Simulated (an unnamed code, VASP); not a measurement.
SnO2: VASP beside the unnamed code

Contents of INCAR:

```
PREC = Accurate
ENCUT = 600
EDIFF = 1E-6
ISMEAR = 0
SIGMA = 0.02
LREAL = F
LASPH = T
NELM = 100
ALGO = Normal
ISIF = 3
LWAVE = F
LCHARG = F
GGA = PS
IBRION = 2
NSW = 80
EDIFFG = -0.01
```

The input KPOINTS:

```
regular mesh
0
Gamma
  12 12 6
```

The input POSCAR:

```
SnO2
1.0
    3.1934586435      0.0000000000      0.0000000000
   -1.5967293218      2.7656163112      0.0000000000
    0.0000000000      0.0000000000      4.9005135129
Sn O
1 2
Direct
    0.0000000000      0.0000000000      0.0000000000
    0.6666666667      0.3333333333      0.7949368616
    0.3333333333      0.6666666667      0.2050631384
```

Input for the unnamed code:

```yaml
crystal:
  lattice:
    - [3.1934586435, 0.0, 0.0]
    - [-1.5967293218, 2.7656163112, 0.0]
    - [0.0, 0.0, 4.9005135129]
  atoms:
    - { symbol: Sn, position: [0.0, 0.0, 0.0] }
    - { symbol: O, position: [0.6666666667, 0.3333333333, 0.7949368616] }
    - { symbol: O, position: [0.3333333333, 0.6666666667, 0.2050631384] }
basis:
  ecutwfc: 420
kpoints:
  mp_grid: { grid: [12, 12, 6] }
hamiltonian:
  xc: pbesol
scf:
  occupations: { method: gaussian, width: 0.02 }
output:
  forces: true
  stress: true
  eigenvalues: true
relax:
  adjacent_minimum: "off"
  f_tol: 0.01
  max_steps: 60
  cell: { stress_tol: 0.1 }
```

Alike in both runs: task relaxation of cell and atoms; functional PBEsol; k mesh 12 × 12 × 6; occupations gaussian, width 0.02 eV; no spin polarisation.

```csv
,VASP,unnamed code
version,VASP 6.6.1,unnamed code
potentials or method,"VASP PAW PBE potentials, release 64 (Sn_d, O)","scalar-relativistic, plane waves, PAW"
plane-wave cutoff (eV),600,420
valence electrons in the cell,26,26
```

VASP gave:

- gap on the k mesh at the Fermi level, each at its own relaxed structure (eV): 2.16
- relaxed volume (Å³/atom): 14.47
- relaxed length of the cell vector where the two differ most in proportion (Å): 4.903

Problem. Which values does the unnamed code return?

Solution. gap on the k mesh at the Fermi level, each at its own relaxed structure (eV): 2.25; relaxed volume (Å³/atom): 14.62; relaxed length of the cell vector where the two differ most in proportion (Å): 4.964.

VASP's potentials were made for PBE, not for PBEsol.

Time and hardware:

- unnamed code: 61 s of wall time on 1 thread of an Intel Xeon at 2.5 GHz (Skylake/Cascade Lake), started by `dft run input.yaml --threads 1 --pin off --max-ram 2560MiB --backend cpu --events-out ev --progress --plain --runs-dir out`.

Each run was timed once on a host shared with other jobs, which can slow it. The unnamed code's time covers its whole relaxation, of 6 steps. The unnamed code was a development build.
